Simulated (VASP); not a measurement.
Write the native input for VASP 6.6.1 that does the following.

```
Task                   : single point
Functional             : PBE
Potentials or basis    : VASP PAW PBE potentials, release 64 (Ti_sv, I)
Cutoff                 : 520 eV
k mesh                 : 6 × 6 × 1
Occupations            : gaussian, width 0.1 eV
Spin                   : collinear spin
Starting moments       : [1.0, 0.0, 0.0] μB
Dipole correction      : yes
Further INCAR settings : ALGO = Normal; EDIFF = 1e-07; NBANDS = 24
```

The structure of TiI2 lies in POSCAR:

```
TiI2
1.0
    3.5219890969      0.0000000000      0.0000000000
    0.0000000000      3.5219890969      0.0000000000
    0.0000000000      0.0000000000     30.3190636000
Ti I
1 2
Direct
    0.0000000000      0.0000000000      0.2968429408
    0.5000000000      0.5000000000      0.2399907603
    0.5000000000      0.5000000000      0.3536951212
```

The cell was generated, and may not be a known phase.

One way to write it, as run:

INCAR

```
SYSTEM = TiI2
PREC = Accurate
ENCUT = 520
EDIFF = 1E-7
ISMEAR = 0
SIGMA = 0.1
LREAL = .False.
LASPH = .True.
NELM = 150
ALGO = Normal
ISIF = 2
LWAVE = .False.
LCHARG = .True.
ISPIN = 2
MAGMOM = 1 0 0
LORBIT = 11
LMAXMIX = 4
LDIPOL = .True.
IDIPOL = 3
DIPOL = 0.5 0.5 0.297
GGA = PE
LELF = .True.
LVHAR = .True.
LVACPOTAV = .True.
NBANDS = 24
```

KPOINTS

```
regular mesh
0
Gamma
  6 6 1
  0 0 0
```

Potentials or basis: VASP PAW PBE potentials, release 64 (Ti_sv, I).

Launch:

```bash
$ cat potpaw_PBE.64/Ti_sv/POTCAR potpaw_PBE.64/I/POTCAR > POTCAR
$ mpirun -np 1 vasp_std > vasp.out
```

It gave:

The largest force is 0.035 eV/Å, the net moment is 0.48 μB per cell and the site moments are Ti +0.40; I -0.02 μB. The valence electrons inside the program's atomic spheres are Ti 10.08; I 4.32. The work function of the upper face is 3.98 eV and the work function of the lower face is 3.98 eV.

Caveat: a moment this small can come from the mesh or the smearing.

Wall time 4 min on 1 thread of Intel(R) Xeon(R) 6975P-C (Granite Rapids), with other jobs on the host, peak memory 0.68 GiB.
